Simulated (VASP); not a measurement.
# Al16NO23 (a cell with a defect) in VASP: a series of runs

Aim: see how the results for Al16NO23 (a cell with a defect) move with the level of theory and the settings. Levels: LDA, PBE, r2SCAN. Tasks: single point.

All numbers are computed with VASP 6.6.1; they aren't measurements. Logs are shortened: lines on timing, memory, paths and dates and some standing lists are left out, and cuts for length are marked.

### Step 1. The cell of the first run

The cell holds a defect, 40 atoms: a = 5.181 Å, b = 10.361 Å, c = 10.361 Å, α = 55.29°, β = 55.29°, γ = 55.29°.

### Step 2. Single point, LDA, collinear spin, ferromagnetic start

INCAR

```
SYSTEM = Al16NO23
PREC = Accurate ; ENCUT = 520
EDIFF = 1E-6 ; ISMEAR = -1
SIGMA = 0.01 ; LREAL = Auto
LASPH = .TRUE. ; NELM = 200
ALGO = Normal ; ISIF = 2
LWAVE = .FALSE. ; LCHARG = .TRUE.
ISPIN = 2 ; MAGMOM = 0 0 0 0 0 0 0 0 0 0 0 0 0 0 0 0 0 0 0 0 0 0 0 0.01 0.07 0.01 0.01 0 0.02 0 0 0.01 0 0 0 0 0.05 0 0 0.59
LORBIT = 11 ; NUPDOWN = 1.0
LELF = .TRUE. ; LVHAR = .TRUE.
NBANDS = 126 ; GGA_COMPAT = .FALSE.
```

KPOINTS

```
Automatic mesh
0
Gamma
  1 1 1
  0.25 0.25 0.25
```

POSCAR

```
Al16NO23
1.0
    2.4039417622      1.3879164235      4.3742070937
   -4.8078835245      2.7758328471      8.7484141875
    0.0000000000     -5.5516656942      8.7484141875
Al O N
16 23 1
Direct
    0.6489517781      0.3240533156      0.3225349886
    0.8602018178      0.4219659725      0.4228776735
    0.1507740673      0.0735588509      0.0737117795
    0.3545682798      0.1748710212      0.1763622027
    0.6554654647      0.3212577021      0.8277911146
    0.8564420926      0.4278997439      0.9253923109
    0.1506550212      0.0727619049      0.5748665529
    0.3566644576      0.1760950040      0.6745362913
    0.6466139377      0.8219528585      0.3252575634
    0.8502757422      0.9285900404      0.4241812940
    0.1493659793      0.5739788052      0.0742540652
    0.3531601124      0.6763022522      0.1751591735
    0.6457611260      0.8254353076      0.8245271210
    0.8538532895      0.9257211241      0.9265037126
    0.1518370120      0.5785718061      0.5680680266
    0.3425809024      0.6743429874      0.6821979016
    0.4455872175      0.0267486303      0.3754397873
    0.9456951339      0.1253391249      0.2766615059
    0.0598935841      0.3740153959      0.2214214531
    0.7540167150      0.2215201226      0.0277006151
    0.2575054300      0.2748919077      0.4707862119
    0.5589091589      0.4718221165      0.1244588151
    0.4465676389      0.0285246914      0.8744504051
    0.9506242111      0.1231207858      0.7792429866
    0.0715097740      0.3757049673      0.7209048156
    0.7555918434      0.2193726055      0.5265882689
    0.2530788309      0.2777101236      0.9729925264
    0.4439313562      0.5275898280      0.3719556402
    0.9441724031      0.6243433659      0.2769905874
    0.0557455459      0.8747038111      0.2223308093
    0.7511801645      0.7223537846      0.0279185362
    0.2437686356      0.7811346400      0.4703689353
    0.5572968869      0.9715203244      0.1253539248
    0.4465017035      0.5279746472      0.8776744761
    0.9387150997      0.6277919108      0.7792470604
    0.0565503306      0.8751256278      0.7227447797
    0.7458588760      0.7178701938      0.5291866606
    0.2499714410      0.7785989593      0.9728555785
    0.5582414161      0.9705096721      0.6249032416
    0.5671458026      0.4683620842      0.6245211795
```

Potentials or basis: VASP PAW LDA potentials, release 64 (Al, O, N).

The run is started by

```
> cat potpaw_LDA.64/Al/POTCAR potpaw_LDA.64/O/POTCAR potpaw_LDA.64/N/POTCAR > POTCAR
> mpirun -np 1 vasp_std > vasp.out
```

OUTCAR:

```text
SYSTEM = Al16NO23
   PREC = Accurate
   ENCUT = 520
   EDIFF = 1E-6
   ISMEAR = -1
   LREAL = Auto
   LASPH = .TRUE.
   NELM = 200
   ISIF = 2
   ISPIN = 2
   LORBIT = 11
   NUPDOWN = 1.0

 ion  position               nearest neighbor table
   1  0.649  0.324  0.323-  21 1.86  22 1.86  18 1.87  28 1.97  26 2.00  19 2.00   2 2.66   8 2.82
                            12 2.82   4 2.82   2 3.23  10 3.23   6 3.24
   2  0.860  0.422  0.423-  21 1.88  29 1.88  40 1.90  19 1.95  26 1.98  28 2.02   1 2.66  11 2.80
                             7 2.80  15 2.84   1 3.23   9 3.27   5 3.32
   3  0.151  0.074  0.074-  20 1.87  23 1.87  30 1.88  18 1.98  33 1.99  27 1.99   4 2.68  10 2.81
                            14 2.81   6 2.83  12 3.25   4 3.25   8 3.26
   4  0.355  0.175  0.176-  19 1.87  17 1.87  20 1.88  27 1.98  33 1.98  18 1.99   3 2.68   5 2.80
                             1 2.82   9 2.82   3 3.25   7 3.26  11 3.26
   5  0.655  0.321  0.828-  24 1.88  27 1.88  40 1.90  20 1.95  34 2.00  25 2.04   6 2.67   4 2.80
                             8 2.81  16 2.83  14 3.24   6 3.27   2 3.32
   6  0.856  0.428  0.925-  35 1.86  22 1.87  27 1.88  34 1.98  25 1.99  20 2.01   5 2.67  11 2.83
                             3 2.83  15 2.86   1 3.24  13 3.24   5 3.27
   7  0.151  0.073  0.575-  36 1.87  26 1.87  17 1.88  39 1.98  21 1.98  24 1.99   8 2.68   2 2.80
                            10 2.80  14 2.82   8 3.25   4 3.26  16 3.26
   8  0.357  0.176  0.675-  26 1.87  23 1.88  25 1.88  24 1.99  21 1.99  39 2.00   7 2.68  13 2.81
                             5 2.81   1 2.82   7 3.25   3 3.26  15 3.28
   9  0.647  0.822  0.325-  32 1.87  29 1.87  33 1.88  37 1.98  17 2.00  30 2.00  10 2.69   4 2.82
[... 37 lines left out ...]
  39  0.558  0.971  0.625-  13 1.87  10 1.87   7 1.98   8 2.00
  40  0.567  0.468  0.625-   2 1.90   5 1.90  16 2.02  15 2.04

  LATTYP: Found a base centered monoclinic cell.
 ALAT       =    14.1357249094
 B/A-ratio  =     0.6802457681
 C/A-ratio  =     0.3664920514
 COS(beta)  =    -0.1016821369

  Lattice vectors:

 A1 = (   7.2118252867,  -1.3879164236,  -4.3742070938)
 A2 = (   2.4039417622,   6.9395821177,  -4.3742070938)
 A3 = (   2.4039417622,   1.3879164235,   4.3742070937)

Analysis of symmetry for initial positions (statically):
=====================================================================
 Subroutine PRICEL returns:
 Original cell was already a primitive cell.

 Routine SETGRP: Setting up the symmetry group for a
 base centered monoclinic supercell.

 Subroutine GETGRP returns: Found  1 space group operations
 (whereof  1 operations were pure point group operations)
 out of a pool of  4 trial point group operations.

The static configuration has the point symmetry C_1 .

Analysis of symmetry for dynamics (positions and initial velocities):
=====================================================================
 Subroutine PRICEL returns:
 Original cell was already a primitive cell.

 Routine SETGRP: Setting up the symmetry group for a
 base centered monoclinic supercell.

 Subroutine GETGRP returns: Found  1 space group operations
 (whereof  1 operations were pure point group operations)
 out of a pool of  4 trial point group operations.

The dynamic configuration has the point symmetry C_1 .

Analysis of structural, dynamic, and magnetic symmetry:
=====================================================================
 Subroutine PRICEL returns:
 Original cell was already a primitive cell.

 Routine SETGRP: Setting up the symmetry group for a
 base centered monoclinic supercell.

 Subroutine GETGRP returns: Found  1 space group operations
 (whereof  1 operations were pure point group operations)
 out of a pool of  4 trial point group operations.

The overall configuration has the point symmetry C_1 .

 Subroutine INISYM returns: Found  1 space group operations
 (whereof  1 operations are pure point group operations),
 and found     1 'primitive' translations

----------------------------------------------------------------------------------------

                                     Primitive cell

  volume of cell :     350.2659

  direct lattice vectors                    reciprocal lattice vectors
     2.403941762  1.387916424  4.374207094     0.207991728  0.120084080  0.076204287
    -4.807883525  2.775832847  8.748414187    -0.103995864  0.060042040  0.038102144
     0.000000000 -5.551665694  8.748414187    -0.000000000 -0.120084080  0.038102144

  length of vectors
     5.180630820 10.361261640 10.361261640     0.251967931  0.125983966  0.125983966

[... 124 lines left out ...]
   ISTART =      0    job   : 0-new  1-cont  2-samecut
   ICHARG =      2    charge: 1-file 2-atom 10-const
   ISPIN  =      2    spin polarized calculation?
   LNONCOLLINEAR =      F non collinear calculations
   LSORBIT =      F    spin-orbit coupling
   LASPH  =      T    aspherical Exc in radial PAW
   ENCUT  =  520.0 eV  38.22 Ry    6.18 a.u.   9.63 19.27 19.27*2*pi/ulx,y,z
   NELM   =    200;   NELMIN=  2; NELMDL= -5     # of ELM steps
   EDIFF  = 0.1E-05   stopping-criterion for ELM
   LREAL  =      T    real-space projection
   EDIFFG = 0.1E-04   stopping-criterion for IOM
   NSW    =      0    number of steps for IOM
   IBRION =     -1    ionic relax: 0-MD 1-quasi-New 2-CG
   NFREE  =      0    steps in history (QN), initial steepest desc. (CG)
   ISIF   =      2    stress and relaxation
   ISYM   =      2    0-nonsym 1-usesym 2-fastsym
   POTIM  = 0.5000    time-step for ionic-motion
   TEBEG  =    0.0;   TEEND  =   0.0 temperature during run
   PSTRESS=    0.0 pullay stress
   NELECT =     191.0000    total number of electrons
   NUPDOWN=       1.0000    fix difference up-down
   EMIN   =  10.00;   EMAX   =-10.00  energy-range for DOS
   EFERMI =   0.00;   METHOD = LEGACY
   ISMEAR =    -1;   SIGMA  =   0.01  broadening in eV -4-tet -1-fermi 0-gaus
   EFERMI_NEDOS =   21; number of points for ismear=-14 and -15
   IALGO  =     38    algorithm
   IMIX   =      4    mixing-type and parameters
     AMIX     =   0.40;   BMIX     =  1.00
     AMIX_MAG =   1.60;   BMIX_MAG =  1.00
  volume/ion in A,a.u.               =       8.76        59.09
  Fermi-wavevector in a.u.,A,eV,Ry     =   1.337478  2.527467 24.338749  1.788848
  Thomas-Fermi vector in A             =   2.466024
   LORBIT       =     11    0 simple, 1 ext, 2 COOP (PROOUT), +10 PAW based schemes
   GGA     = CA    functional components
   LHFCALC =     F    Hartree Fock is set to
   AEXX    =    0.0000 exact exchange contribution
   IVDW    =     0    specifies the selected vdW correction
   LEPSILON=     F    determine dielectric tensor
   LRPA    =     F    only Hartree local field effects (RPA)
 spin polarized calculation
  energy-cutoff  :      520.00
  volume of cell :      350.27
 maximum number of plane-waves:      9444
 NGX is ok and might be reduce to    40
   NGX = 19   NGY = 39   NGZ = 39

 number of electron     191.0000012 magnetization       0.9998303

 Free energy of the ion-electron system (eV)
  ---------------------------------------------------
  ext. energy  EPLUGINS =         0.00000000
  ---------------------------------------------------
  free energy    TOTEN  =      -329.57025819 eV

  energy without entropy =     -329.57025819  energy(sigma->0) =     -329.57025819

 E-fermi :   6.3420     XC(G=0): -12.0220

 val. band max:        6.0041223052   @ k =   0.2500   0.2500   0.2500
 cond. band min:       6.8392877244   @ k =   0.2500   0.2500   0.2500
 fundamental gap:      0.8351654192
 Fermi energy:         6.1179099451

 spin component 1

 k-point     1 :       0.2500    0.2500    0.2500
  band No.  band energies     occupation
      1     -13.0868      1.00000
      2     -12.0879      1.00000
      3     -12.0743      1.00000
      4     -12.0260      1.00000
      5     -12.0162      1.00000
      6     -11.9190      1.00000
[... 99 lines left out ...]
    106      15.0842      0.00000
    107      15.2284      0.00000
 Fermi energy:         6.3419678072

 spin component 2

 k-point     1 :       0.2500    0.2500    0.2500
  band No.  band energies     occupation
      1     -13.0738      1.00000
      2     -12.0809      1.00000
      3     -12.0656      1.00000
      4     -12.0109      1.00000
      5     -12.0012      1.00000
      6     -11.8936      1.00000
[... 99 lines left out ...]
    106      15.1060      0.00000
    107      15.2402      0.00000
 [bands above 107 left out]

------------------------ aborting loop because EDIFF is reached ----------------------------------------

  FORCE on cell =-STRESS in cart. coord.  units (eV):
  Direction    XX          YY          ZZ          XY          YZ          ZX
  --------------------------------------------------------------------------------------
  -------------------------------------------------------------------------------------
  Total      -20.6028408    -21.9234986    -21.4569516     -0.1213292     -2.7370238     -0.0347740
  in kB      -94.2409923   -100.2819118    -98.1478441     -0.5549809    -12.5196251     -0.1590624
  external PRESSURE =     -97.5569161 kB  Pullay stress =       0.0000000 kB

 VOLUME and BASIS-vectors are now :
 -----------------------------------------------------------------------------
  energy-cutoff  :      520.00
  volume of cell :      350.27
      direct lattice vectors                 reciprocal lattice vectors
     2.403941762  1.387916424  4.374207094     0.207991728  0.120084080  0.076204287
    -4.807883525  2.775832847  8.748414187    -0.103995864  0.060042040  0.038102144
     0.000000000 -5.551665694  8.748414187    -0.000000000 -0.120084080  0.038102144

 POSITION                                       TOTAL-FORCE (eV/Angst)
 -----------------------------------------------------------------------------------
      0.00203      0.00960      8.49527        -0.008226     -0.001215      0.024187
      0.03911      0.01752     11.15374        -0.018423     -0.025667      0.011970
      0.00879      0.00423      1.94790        -0.004873      0.003702      0.030585
      0.01160     -0.00158      4.62369        -0.010886      0.005749     -0.029659
      0.03113     -2.79413     12.91950        -0.033147     -0.015460     -0.026095
      0.00154     -2.76102     15.58541        -0.012609      0.004268     -0.009215
[... 32 lines left out ...]
     -3.32412     -0.00049     16.39920        -0.095453      0.001282     -0.003368
     -0.88844     -1.37989     12.04181        -0.121119      0.014564      0.001615
 -----------------------------------------------------------------------------------
    total drift:                               -0.004763      0.005886     -0.003145

  FREE ENERGIE OF THE ION-ELECTRON SYSTEM (eV)
  ---------------------------------------------------
  free  energy   TOTEN  =      -329.5702581928 eV

  energy  without entropy=     -329.5702581928  energy(sigma->0) =     -329.57025819

 total charge

# of ion       s       p       d       tot
------------------------------------------
    1        0.314   0.402   0.000   0.717
    2        0.323   0.413   0.000   0.736
    3        0.313   0.399   0.000   0.711
    4        0.313   0.398   0.000   0.711
    5        0.324   0.410   0.000   0.734
    6        0.313   0.399   0.000   0.712
[... 32 lines left out ...]
   39        1.534   3.606   0.000   5.140
   40        1.245   2.472   0.000   3.717
--------------------------------------------------
tot         41.584  91.764   0.000 133.348

 magnetization (x)

# of ion       s       p       d       tot
------------------------------------------
    1        0.000   0.000   0.000   0.000
    2       -0.002  -0.001   0.000  -0.003
    3        0.000   0.000   0.000   0.000
    4       -0.000   0.000   0.000   0.000
    5       -0.002   0.000   0.000  -0.001
    6       -0.000  -0.000   0.000  -0.000
[... 32 lines left out ...]
   39        0.000   0.003   0.000   0.003
   40        0.013   0.483   0.000   0.497
--------------------------------------------------
tot          0.016   0.682   0.000   0.698
```

Run time: 6 min. Hardware: 1 thread of Oxide Virtual Turin-like, shared host; peak memory 0.45 GiB.

Results:

```
Free energy                                           : -329.5703 eV
Pressure                                              : -9.8 GPa
Largest force                                         : 0.124 eV/Å
Net moment                                            : 1.00 μB per cell
Site moments                                          : Al +0.00, -0.00 (each value once); O +0.00, +0.01, +0.06, +0.05 (each value once); N +0.50 μB
Valence electrons inside the program's atomic spheres : Al 0.72, 0.74, 0.71, 0.73 (each value once); O 5.14, 5.13, 5.11, 5.12 (each value once); N 3.72
```

Forces in eV/Å, atoms in the order of the input:
```
Al  -0.008 -0.001  0.024
Al  -0.018 -0.026  0.012
Al  -0.005  0.004  0.031
Al  -0.011  0.006 -0.030
Al  -0.033 -0.015 -0.026
Al  -0.013  0.004 -0.009
Al  -0.009  0.004  0.025
Al   0.008  0.008 -0.022
Al   0.001 -0.004  0.011
Al  -0.002  0.020 -0.002
Al   0.008  0.000  0.023
Al   0.012 -0.003 -0.026
Al   0.012 -0.004  0.019
Al   0.004  0.000 -0.021
Al   0.050 -0.011  0.044
Al   0.045 -0.004 -0.044
O    0.101 -0.005  0.006
O    0.053  0.079 -0.005
O   -0.046 -0.092  0.004
O   -0.038  0.089 -0.006
O    0.073 -0.077 -0.002
O   -0.093  0.000  0.002
O    0.097  0.002 -0.010
O    0.071  0.075  0.007
O   -0.039 -0.071  0.010
O   -0.038  0.079 -0.016
O    0.054 -0.112  0.004
O    0.077  0.024 -0.031
O    0.050  0.111 -0.003
O   -0.050 -0.083  0.004
O   -0.050  0.087  0.000
O    0.013 -0.060 -0.018
O   -0.097 -0.001  0.001
O    0.085 -0.024  0.030
O    0.016  0.061  0.015
O   -0.052 -0.083  0.004
O   -0.050  0.090  0.001
O    0.040 -0.080  0.000
O   -0.095  0.001 -0.003
N   -0.121  0.015  0.002
```

Caveat: the k points lie up to 1.22 Å⁻¹ apart, too coarse for converged energies, forces and pressures; the total moment is fixed, so each spin has its own Fermi level and the state may be an excited one.

(Continued in part 2 of 2.)
